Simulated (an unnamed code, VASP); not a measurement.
**One calculation of Cd3InO, two programs**

```
Cd In O
1.0
     4.63571    0.00000    0.00000
     0.00000    4.63571    0.00000
     0.00000    0.00000    4.63571
Cd In O
3 1 1
Direct
  0.00000 0.00000 0.50000
  0.50000 0.00000 0.00000
  0.00000 0.50000 0.00000
  0.00000 0.00000 0.00000
  0.50000 0.50000 0.50000
```

Change from the starting cell: species swapped into the CsAuBr3 type (Pm-3m, No. 221).

Alike in both runs: task relaxation of cell and atoms; functional PBE; k mesh 4 × 4 × 4; occupations gaussian, width 0.1 eV; collinear spin.

|  | VASP | unnamed code |
| --- | --- | --- |
| version | VASP 6.6.1 | unnamed code |
| potentials or method | VASP PAW PBE potentials, release 64 (Cd, In_d, O), cutoff 600 eV | scalar-relativistic, plane waves, PAW |
| valence electrons in the cell | 55 | 79 |

```csv
,VASP,unnamed code,unnamed code less VASP
"gap on the k mesh at the Fermi level, each at its own relaxed structure (eV)",none,none,-
net moment per atom (μB),0.00,0.24,+0.245
size of the moment on the site where the two differ most (μB),0.00,1.22,+1.220
relaxed volume (Å³/atom),31.53,32.50,+0.970
relaxed cell length with the largest relative difference (Å),5.402,5.457,+0.0548
```

The net moments are unlike, so the other rows may belong to different states. Site moments also hang on the region over which each program counts them. A gap of «none» marks a metal or a gap that the smearing closes. VASP's potentials hold 55 valence electrons a cell and the unnamed code's 79, so a difference there can come from the potentials and not from the codes.

Noted on VASP's run: the volume moved by over 15 %.

How long it took:

|  | VASP | unnamed code |
| --- | --- | --- |
| wall time | not given | 89 s |
| run on | 1 core | 1 thread |
| processor | Intel Xeon 6975P-C (Granite Rapids) | Arm Neoverse V2 |
| launch command | `mpirun -np 1 vasp_std > vasp.out` | `dft run input.yaml --threads 1 --pin off --max-ram 2560MiB --backend cpu --events-out ev --progress --plain --runs-dir out` |

Each run was timed once on a shared host, so it is rough. The unnamed code's time covers its whole relaxation, of 9 steps. The unnamed code was a development build. These times show the scale of the cost.
